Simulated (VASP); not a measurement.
# Al2O3 (P1) in VASP: further runs

Al2O3 is run at these levels: LDA; tasks: single point.

Everything below comes from runs of VASP 6.6.1. Logs are shortened: lines on timing, memory, paths and dates and some standing lists are left out, and cuts for length are marked.

## 1. The cell of the first run

The typed cell holds 5 atoms: a = 6.021 Å, b = 6.021 Å, c = 6.021 Å, α = 28.87°, β = 28.87°, γ = 28.87°.

## 2. Single point, LDA (all Al atoms moved +0.150 Å, as atom 1 along Cartesian [1 0 0])

The input, INCAR:

```
PREC = Accurate
ENCUT = 520
EDIFF = 1E-6
ISMEAR = 0
SIGMA = 0.05
LREAL = False
LASPH = True
NELM = 100
ALGO = Normal
ISIF = 2
LWAVE = False
LCHARG = False
GGA = CA
NBANDS = 20
```

The input, KPOINTS:

```
regular mesh
0
Gamma
  9 9 9
```

The input, POSCAR:

```
Al2O3
1.0
    1.5008432480      0.8665122532      5.7667137800
   -1.5008432480      0.8665122532      5.7667137800
    0.0000000000     -1.7330245065      5.7667137800
Al O
2 3
Direct
    0.8570331875      0.7570893725      0.8070612800
    0.3567115175      0.2567677025      0.3067396100
    0.9718274100      0.9718274100      0.9718274100
    0.4178758700      0.4178758700      0.4178758700
    0.1934948100      0.1934948100      0.1934948100
```

Potentials or basis: VASP PAW LDA potentials, release 64 (Al, O).

The run is started by

```console
cat potpaw_LDA.64/Al/POTCAR potpaw_LDA.64/O/POTCAR > POTCAR
mpirun -np 1 vasp_std > vasp.out
```

OUTCAR:

```text
PREC = Accurate
   ENCUT = 520
   EDIFF = 1E-6
   ISMEAR = 0
   LREAL = False
   LASPH = True
   NELM = 100
   ISIF = 2
   GGA = CA

 ion  position               nearest neighbor table
   1  0.857  0.757  0.807-   5 1.85   4 1.87   5 1.97   4 1.99   5 2.08   4 2.10   2 3.36   2 3.36
                             2 3.36
   2  0.357  0.257  0.307-   3 1.61   3 1.74   3 1.86   4 1.93   5 1.96   1 3.36   1 3.36   1 3.36

   3  0.972  0.972  0.972-   2 1.61   2 1.74   2 1.86
   4  0.418  0.418  0.418-   1 1.87   2 1.93   1 1.99   1 2.10
   5  0.193  0.193  0.193-   1 1.85   2 1.96   1 1.97   1 2.08

  LATTYP: Found a trigonal (rhomboedric) cell.
 ALAT       =     6.0214916558
 COS(alpha) =     0.8757511181

  Lattice vectors:

 A1 = (   1.5008432480,   0.8665122532,   5.7667137800)
 A2 = (  -1.5008432480,   0.8665122532,   5.7667137800)
 A3 = (   0.0000000000,  -1.7330245065,   5.7667137800)

Analysis of symmetry for initial positions (statically):
=====================================================================
 Subroutine PRICEL returns:
 Original cell was already a primitive cell.

 Routine SETGRP: Setting up the symmetry group for a
 trigonal (rhombohedral) supercell.

 Subroutine GETGRP returns: Found  1 space group operations
 (whereof  1 operations were pure point group operations)
 out of a pool of 12 trial point group operations.

The static configuration has the point symmetry C_1 .

Analysis of symmetry for dynamics (positions and initial velocities):
=====================================================================
 Subroutine PRICEL returns:
 Original cell was already a primitive cell.

 Routine SETGRP: Setting up the symmetry group for a
 trigonal (rhombohedral) supercell.

 Subroutine GETGRP returns: Found  1 space group operations
 (whereof  1 operations were pure point group operations)
 out of a pool of 12 trial point group operations.

The dynamic configuration has the point symmetry C_1 .

 Subroutine INISYM returns: Found  1 space group operations
 (whereof  1 operations are pure point group operations),
 and found     1 'primitive' translations

----------------------------------------------------------------------------------------

                                     Primitive cell

  volume of cell :      44.9976

  direct lattice vectors                    reciprocal lattice vectors
     1.500843248  0.866512253  5.766713780     0.333146050  0.192341962  0.057802996
    -1.500843248  0.866512253  5.766713780    -0.333146050  0.192341962  0.057802996
     0.000000000 -1.733024507  5.766713780     0.000000000 -0.384683923  0.057802996

  length of vectors
     6.021491656  6.021491656  6.021491656     0.389002452  0.389002452  0.389002452

  position of ions in fractional coordinates (direct lattice)
     0.857033188  0.757089372  0.807061280
     0.356711518  0.256767702  0.306739610
     0.971827410  0.971827410  0.971827410
     0.417875870  0.417875870  0.417875870
     0.193494810  0.193494810  0.193494810

  ion indices of the primitive-cell ions
   primitive index   ion index
                 1           1
                 2           2
                 3           3
                 4           4
                 5           5

----------------------------------------------------------------------------------------

 KPOINTS: regular mesh

Automatic generation of k-mesh.
 Grid dimensions read from file:
 generate k-points for:    9    9    9

 Generating k-lattice:

  Cartesian coordinates                     Fractional coordinates (reciprocal lattice)
     0.037016228  0.021371329  0.006422555     0.111111111  0.000000000  0.000000000
    -0.037016228  0.021371329  0.006422555     0.000000000  0.111111111  0.000000000
     0.000000000 -0.042742658  0.006422555     0.000000000  0.000000000  0.111111111

  Length of vectors
     0.043222495  0.043222495  0.043222495

  Shift w.r.t. Gamma in fractional coordinates (k-lattice)
     0.000000000  0.000000000  0.000000000

 Subroutine IBZKPT returns following result:
 ===========================================

 Found    365 irreducible k-points:

 Following reciprocal coordinates:
            Coordinates               Weight
  0.000000  0.000000  0.000000      1.000000
  0.111111 -0.000000 -0.000000      2.000000
 -0.000000  0.111111 -0.000000      2.000000
  0.000000  0.000000  0.111111      2.000000
  0.222222 -0.000000  0.000000      2.000000
 -0.000000  0.222222  0.000000      2.000000
[... 16 lines left out ...]
  0.333333  0.111111  0.000000      2.000000
 -0.333333  0.000000 -0.111111      2.000000
 [... further k-points ...]
   k-points           NKPTS =    365   k-points in BZ     NKDIM =    365   number of bands    NBANDS=     20
   number of dos      NEDOS =    301   number of ions     NIONS =      5
   total plane-waves  NPLWV = 110592
   dimension x,y,z NGX =    48 NGY =   48 NGZ =   48
   dimension x,y,z NGXF=    96 NGYF=   96 NGZF=   96
   ions per type =               2   3
   NGX,Y,Z   is equivalent  to a cutoff of  13.25, 13.25, 13.25 a.u.
   NGXF,Y,Z  is equivalent  to a cutoff of  26.50, 26.50, 26.50 a.u.
 SYSTEM =  unknown system
   PREC   = accura    normal or accurate (medium, high low for compatibility)
   ISTART =      0    job   : 0-new  1-cont  2-samecut
   ICHARG =      2    charge: 1-file 2-atom 10-const
   ISPIN  =      1    spin polarized calculation?
   LNONCOLLINEAR =      F non collinear calculations
   LSORBIT =      F    spin-orbit coupling
   LASPH  =      T    aspherical Exc in radial PAW
   ENCUT  =  520.0 eV  38.22 Ry    6.18 a.u.  11.20 11.20 11.20*2*pi/ulx,y,z
   NELM   =    100;   NELMIN=  2; NELMDL= -5     # of ELM steps
   EDIFF  = 0.1E-05   stopping-criterion for ELM
   LREAL  =      F    real-space projection
[... 7 lines left out ...]
   TEBEG  =    0.0;   TEEND  =   0.0 temperature during run
   PSTRESS=    0.0 pullay stress
   NELECT =      24.0000    total number of electrons
   NUPDOWN=      -1.0000    fix difference up-down
   EMIN   =  10.00;   EMAX   =-10.00  energy-range for DOS
   EFERMI =   0.00;   METHOD = LEGACY
   ISMEAR =     0;   SIGMA  =   0.05  broadening in eV -4-tet -1-fermi 0-gaus
   EFERMI_NEDOS =   21; number of points for ismear=-14 and -15
   IALGO  =     38    algorithm
   IMIX   =      4    mixing-type and parameters
     AMIX     =   0.40;   BMIX     =  1.00
     AMIX_MAG =   1.60;   BMIX_MAG =  1.00
  volume/ion in A,a.u.               =       9.00        60.73
  Fermi-wavevector in a.u.,A,eV,Ry     =   1.327645  2.508886 23.982196  1.762642
  Thomas-Fermi vector in A             =   2.456942
   LORBIT       =      0    0 simple, 1 ext, 2 COOP (PROOUT), +10 PAW based schemes
   GGA     = CA    functional components
   LHFCALC =     F    Hartree Fock is set to
   AEXX    =    0.0000 exact exchange contribution
   IVDW    =     0    specifies the selected vdW correction
   LEPSILON=     F    determine dielectric tensor
   LRPA    =     F    only Hartree local field effects (RPA)
 non-spin polarized calculation
 Gauss-broadening in eV      SIGMA  =   0.05
  energy-cutoff  :      520.00
  volume of cell :       45.00
 maximum number of plane-waves:      1236
 NGX is ok and might be reduce to    48
   NGX = 23   NGY = 23   NGZ = 23

 number of electron      24.0000000 magnetization

 Free energy of the ion-electron system (eV)
  ---------------------------------------------------
  ext. energy  EPLUGINS =         0.00000000
  ---------------------------------------------------
  free energy    TOTEN  =       -40.54777080 eV

  energy without entropy =      -40.54777080  energy(sigma->0) =      -40.54777080

 E-fermi :   6.2064     XC(G=0): -11.8320

 val. band max:        5.9910105232   @ k =   0.0000   0.0000   0.0000
 cond. band min:      10.1845280330   @ k =   0.0000   0.0000   0.0000
 fundamental gap:      4.1935175098
 Fermi energy:         6.2064212356

 k-point     1 :       0.0000    0.0000    0.0000
  band No.  band energies     occupation
      1     -13.6133      2.00000
      2     -11.8146      2.00000
      3     -10.6366      2.00000
      4       0.9345      2.00000
      5       1.4547      2.00000
      6       1.8327      2.00000
[... 12 lines left out ...]
     19      19.6689      0.00000
     20      19.8253      0.00000

 k-point     2 :       0.1111   -0.0000   -0.0000
  band No.  band energies     occupation
      1     -13.4807      2.00000
      2     -11.7411      2.00000
      3     -10.5818      2.00000
      4       0.5503      2.00000
      5       1.3463      2.00000
      6       1.9343      2.00000
[... 12 lines left out ...]
     19      19.6915      0.00000
     20      20.0166      0.00000

 k-point     3 :      -0.0000    0.1111   -0.0000
  band No.  band energies     occupation
      1     -13.4831      2.00000
      2     -11.7422      2.00000
      3     -10.5816      2.00000
      4       0.6604      2.00000
      5       1.3605      2.00000
      6       1.7555      2.00000
[... 12 lines left out ...]
     19      19.7623      0.00000
     20      20.1407      0.00000

 k-point     4 :       0.0000    0.0000    0.1111
  band No.  band energies     occupation
      1     -13.4814      2.00000
      2     -11.7413      2.00000
      3     -10.5817      2.00000
      4       0.5959      2.00000
      5       1.3524      2.00000
      6       1.8394      2.00000
[... 429 lines left out ...]
 k-point    23 :       0.3333    0.1111    0.0000
  band No.  band energies     occupation
      1     -12.7876      2.00000
      2     -11.4100      2.00000
      3     -10.3730      2.00000
      4      -0.6169      2.00000
      5       0.7633      2.00000
      6       1.2752      2.00000
[... 12 lines left out ...]
     19      19.5737      0.00000
     20      20.5446      0.00000

 k-point    24 :      -0.3333    0.0000   -0.1111
  band No.  band energies     occupation
      1     -12.7944      2.00000
      2     -11.4106      2.00000
      3     -10.3735      2.00000
      4      -0.5555      2.00000
      5       0.7413      2.00000
      6       1.2898      2.00000
[... 12 lines left out ...]
     19      19.7232      0.00000
     20      20.3877      0.00000

 [... further k-points ...]

------------------------ aborting loop because EDIFF is reached ----------------------------------------

  FORCE on cell =-STRESS in cart. coord.  units (eV):
  Direction    XX          YY          ZZ          XY          YZ          ZX
  --------------------------------------------------------------------------------------
  -------------------------------------------------------------------------------------
  Total        1.5983526      0.2604834     -0.8778636      3.0238259     -0.4010277      0.1187302
  in kB       56.9106422      9.2747230    -31.2570468    107.6657747    -14.2789184      4.2274860
  external PRESSURE =      11.6427728 kB  Pullay stress =       0.0000000 kB

 VOLUME and BASIS-vectors are now :
 -----------------------------------------------------------------------------
  energy-cutoff  :      520.00
  volume of cell :       45.00
      direct lattice vectors                 reciprocal lattice vectors
     1.500843248  0.866512253  5.766713780     0.333146050  0.192341962  0.057802996
    -1.500843248  0.866512253  5.766713780    -0.333146050  0.192341962  0.057802996
     0.000000000 -1.733024507  5.766713780     0.000000000 -0.384683923  0.057802996

 POSITION                                       TOTAL-FORCE (eV/Angst)
 -----------------------------------------------------------------------------------
      0.15000     -0.00000     13.96227        -1.175328      0.035215     -0.053817
      0.15000     -0.00000      5.30664        -4.482187     -1.245843      0.044994
      0.00000     -0.00000     16.81275         4.105717      1.253133     -0.030514
      0.00000     -0.00000      7.22931         0.716765      0.186196     -0.207964
      0.00000     -0.00000      3.34749         0.835033     -0.228702      0.247299
 -----------------------------------------------------------------------------------
    total drift:                               -0.000166      0.000009     -0.000107

  FREE ENERGIE OF THE ION-ELECTRON SYSTEM (eV)
  ---------------------------------------------------
  free  energy   TOTEN  =       -40.5477708006 eV

  energy  without entropy=      -40.5477708006  energy(sigma->0) =      -40.54777080
```

Run time: 15 min. Hardware: 1 thread of Intel Xeon Platinum 8259CL at 2.50GHz (Skylake/Cascade Lake), shared host; peak memory 0.43 GiB.

What came out:

- Free energy: -40.5478 eV
- Pressure: 1.2 GPa
- Largest force: 4.652 eV/Å
- Band gap on the k mesh: 4.19 eV

Forces in eV/Å, atoms in the order of the input:
```
Al  -1.175  0.035 -0.054
Al  -4.482 -1.246  0.045
O    4.106  1.253 -0.031
O    0.717  0.186 -0.208
O    0.835 -0.229  0.247
```

Stress tensor (GPa, compression positive):
```
 5.69 10.77  0.42
10.77  0.93 -1.43
 0.42 -1.43 -3.13
```

Levels at points of the mesh, in eV from the valence-band top:
```
           k point  band 9  band 10  band 11  band 12  band 13  band 14  band 15  band 16
(0.00, 0.00, 0.00)   -1.92    -0.99    -0.95     0.00     4.19     7.49     7.63    12.14
```

Caveat: the cell differs from its parent crystal (all Al atoms moved +0.150 Å, as atom 1 along Cartesian [1 0 0]); the stress differs along the axes, from -3 to 6 GPa; forces of over 1 eV/Å act on the atoms, so gaps and moduli don't describe the material at rest. A k mesh can miss the band edges.

## 3. Single point, LDA (all Al atoms moved -0.200 Å, as atom 1 along Cartesian [1 0 0])

INCAR is that of step 2.

KPOINTS is that of step 2.

Edit POSCAR of step 2 so:

```diff
@@ -8,4 +8,4 @@
 Direct
-    0.8570331875      0.7570893725      0.8070612800
-    0.3567115175      0.2567677025      0.3067396100
+    0.7404320700      0.8736904900      0.8070612800
+    0.2401104000      0.3733688200      0.3067396100
     0.9718274100      0.9718274100      0.9718274100
```

Potentials or basis: VASP PAW LDA potentials, release 64 (Al, O).

The run is started by

```console
cat potpaw_LDA.64/Al/POTCAR potpaw_LDA.64/O/POTCAR > POTCAR
mpirun -np 1 vasp_std > vasp.out
```

OUTCAR:

```text
PREC = Accurate
   ENCUT = 520
   EDIFF = 1E-6
   ISMEAR = 0
   LREAL = False
   LASPH = True
   NELM = 100
   ISIF = 2
   GGA = CA

 ion  position               nearest neighbor table
   1  0.740  0.874  0.807-   5 1.81   4 1.84   5 1.97   4 1.99   5 2.12   4 2.14   2 3.36   2 3.36
                             2 3.36
   2  0.240  0.373  0.307-   3 1.56   3 1.74   3 1.91   4 1.93   5 1.97   1 3.36   1 3.36   1 3.36

   3  0.972  0.972  0.972-   2 1.56   2 1.74   2 1.91
   4  0.418  0.418  0.418-   1 1.84   2 1.93   1 1.99   1 2.14
   5  0.193  0.193  0.193-   1 1.81   2 1.97   1 1.97   1 2.12

  LATTYP: Found a trigonal (rhomboedric) cell.
 ALAT       =     6.0214916558
 COS(alpha) =     0.8757511181

  Lattice vectors:

 A1 = (   1.5008432480,   0.8665122532,   5.7667137800)
 A2 = (  -1.5008432480,   0.8665122532,   5.7667137800)
 A3 = (   0.0000000000,  -1.7330245065,   5.7667137800)

Analysis of symmetry for initial positions (statically):
=====================================================================
 Subroutine PRICEL returns:
 Original cell was already a primitive cell.

[... 177 lines left out ...]

 val. band max:        5.9627388707   @ k =   0.0000   0.0000   0.0000
 cond. band min:      10.1373251036   @ k =   0.0000   0.0000   0.0000
 fundamental gap:      4.1745862329
 Fermi energy:         6.2469186656

 k-point     1 :       0.0000    0.0000    0.0000
  band No.  band energies     occupation
      1     -13.6298      2.00000
      2     -11.8370      2.00000
      3     -10.6539      2.00000
      4       0.9132      2.00000
      5       1.4094      2.00000
      6       1.7645      2.00000
[... 541 lines left out ...]
     19      19.4911      0.00000
     20      20.4099      0.00000

 [... further k-points ...]

------------------------ aborting loop because EDIFF is reached ----------------------------------------

  FORCE on cell =-STRESS in cart. coord.  units (eV):
  Direction    XX          YY          ZZ          XY          YZ          ZX
  --------------------------------------------------------------------------------------
  -------------------------------------------------------------------------------------
  Total        3.3791027      1.0950676     -0.6809769     -4.2575163     -0.7245717     -0.1520798
  in kB      120.3156935     38.9907719    -24.2467369   -151.5923239    -25.7989619     -5.4149244
  external PRESSURE =      45.0199095 kB  Pullay stress =       0.0000000 kB

 VOLUME and BASIS-vectors are now :
 -----------------------------------------------------------------------------
  energy-cutoff  :      520.00
  volume of cell :       45.00
      direct lattice vectors                 reciprocal lattice vectors
     1.500843248  0.866512253  5.766713780     0.333146050  0.192341962  0.057802996
    -1.500843248  0.866512253  5.766713780    -0.333146050  0.192341962  0.057802996
     0.000000000 -1.733024507  5.766713780     0.000000000 -0.384683923  0.057802996

 POSITION                                       TOTAL-FORCE (eV/Angst)
 -----------------------------------------------------------------------------------
     -0.20000     -0.00000     13.96227         1.639992      0.063962     -0.080913
     -0.20000     -0.00000      5.30664         6.246634     -2.263526      0.079289
      0.00000     -0.00000     16.81275        -5.746225      2.276108     -0.054573
      0.00000     -0.00000      7.22931        -0.988249      0.335241     -0.385342
      0.00000     -0.00000      3.34749        -1.152151     -0.411784      0.441539
 -----------------------------------------------------------------------------------
    total drift:                                0.000290     -0.000017     -0.000060

  FREE ENERGIE OF THE ION-ELECTRON SYSTEM (eV)
  ---------------------------------------------------
  free  energy   TOTEN  =       -40.2102311935 eV

  energy  without entropy=      -40.2102311935  energy(sigma->0) =      -40.21023119
```

OSZICAR:

```text
N       E                     dE             d eps       ncg     rms          rms(c)
DAV:   1     0.768545546851E+02    0.76855E+02   -0.12539E+04 14600   0.112E+03
DAV:   2    -0.409208493731E+02   -0.11778E+03   -0.11500E+03 16740   0.241E+02
DAV:   3    -0.453227596250E+02   -0.44019E+01   -0.43882E+01 19484   0.461E+01
DAV:   4    -0.453433023078E+02   -0.20543E-01   -0.20540E-01 17548   0.353E+00
DAV:   5    -0.453434512438E+02   -0.14894E-03   -0.14893E-03 18800   0.296E-01    0.135E+01
DAV:   6    -0.403717057146E+02    0.49717E+01   -0.15077E+01 16708   0.272E+01    0.513E+00
DAV:   7    -0.402762054693E+02    0.95500E-01   -0.39101E-01 17368   0.423E+00    0.242E+00
DAV:   8    -0.402195769329E+02    0.56629E-01   -0.36936E-02 17956   0.182E+00    0.869E-01
DAV:   9    -0.402101812480E+02    0.93957E-02   -0.97783E-03 19364   0.861E-01    0.169E-01
DAV:  10    -0.402102442827E+02   -0.63035E-04   -0.66144E-04 16784   0.199E-01    0.728E-02
DAV:  11    -0.402102302647E+02    0.14018E-04   -0.63266E-05 18736   0.754E-02    0.396E-02
DAV:  12    -0.402102312625E+02   -0.99779E-06   -0.17759E-05 17248   0.350E-02    0.128E-02
DAV:  13    -0.402102311935E+02    0.68970E-07   -0.24967E-06 16248   0.146E-02
   1 F= -.40210231E+02 E0= -.40210231E+02  d E =-.361859E-18
```

Wall time 15 min (1 thread of Intel Xeon Platinum 8259CL at 2.50GHz (Skylake/Cascade Lake), shared host); peak memory 0.43 GiB.

Results:

| Quantity | Value |
| --- | --- |
| Free energy | -40.2102 eV |
| Pressure | 4.5 GPa |
| Largest force | 6.645 eV/Å |
| Band gap on the k mesh | 4.17 eV |

Forces in eV/Å, atoms in the order of the input:
```
Al   1.640  0.064 -0.081
Al   6.247 -2.264  0.079
O   -5.746  2.276 -0.055
O   -0.988  0.335 -0.385
O   -1.152 -0.412  0.442
```

Stress tensor (GPa, compression positive):
```
 12.03 -15.16  -0.54
-15.16   3.90  -2.58
 -0.54  -2.58  -2.42
```

Levels at points of the mesh, in eV from the valence-band top:
| k point | band 9 | band 10 | band 11 | band 12 | band 13 | band 14 | band 15 | band 16 |
| --- | --- | --- | --- | --- | --- | --- | --- | --- |
| (0.00, 0.00, 0.00) | -1.92 | -0.95 | -0.89 | 0.00 | 4.17 | 7.46 | 7.62 | 12.14 |

Caveat: the cell differs from its parent crystal (all Al atoms moved -0.200 Å, as atom 1 along Cartesian [1 0 0]); the stress differs along the axes, from -2 to 12 GPa; forces of over 1 eV/Å act on the atoms, so gaps and moduli don't describe the material at rest.
